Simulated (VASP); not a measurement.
Set up this calculation in VASP 6.6.1, as the native input.

| Item | Value |
| --- | --- |
| Task | single point |
| Functional | PBEsol |
| Potentials or basis | VASP PAW PBE potentials, release 64 (Mg, O) |
| Cutoff | 600 eV |
| k mesh | 10 × 10 × 10 |
| Occupations | gaussian, width 0.01 eV |
| Spin | no spin polarisation |
| Dipole correction | no |
| Further INCAR settings | ALGO = Normal; EDIFF = 1e-06; NBANDS = 11 |

The structure of MgO lies in POSCAR:

```
MgO
1.0
    0.0000000000      2.0096079295      2.0096079295
    2.0096079295      0.0000000000      2.0096079295
    2.0096079295      2.0096079295      0.0000000000
Mg O
1 1
Direct
    0.0000000000      0.0000000000      0.0000000000
    0.5000000000      0.5000000000      0.5000000000
```

One way to write it, as run:

INCAR

```
PREC     = Accurate       # precision mode
ENCUT    = 600            # plane-wave cutoff, eV
EDIFF    = 1E-6           # SCF threshold, eV
ISMEAR   = 0              # smearing method
SIGMA    = 0.01           # smearing width, eV
LREAL    = False          # projectors in reciprocal space
LASPH    = True           # aspherical terms in the spheres
NELM     = 120            # most SCF steps
ALGO     = Normal         # electronic algorithm
ISIF     = 2              # what is computed and relaxed
LWAVE    = False          # write WAVECAR
LCHARG   = False          # write CHGCAR
GGA      = PS             # functional
NBANDS   = 11             # bands
GGA_COMPAT= False
```

KPOINTS

```
Automatic mesh
0
Gamma
  10 10 10
```

Potentials or basis: VASP PAW PBE potentials, release 64 (Mg, O).

Command:

```bash
$ cat potpaw_PBE.64/Mg/POTCAR potpaw_PBE.64/O/POTCAR > POTCAR
$ mpirun -np 1 vasp_std > vasp.out
```

It gave:

- Pressure: 29.6 GPa
- Band gap on the k mesh: 6.12 eV

Caveat: the cell stands under pressure; the PAW data sets were made with another functional, which shifts forces and pressure a little.

Wall time 5.5 s on 1 thread of Intel(R) Xeon(R) Platinum 8375C CPU @ 2.90GHz (Ice Lake) (shared host), peak memory 0.14 GiB.
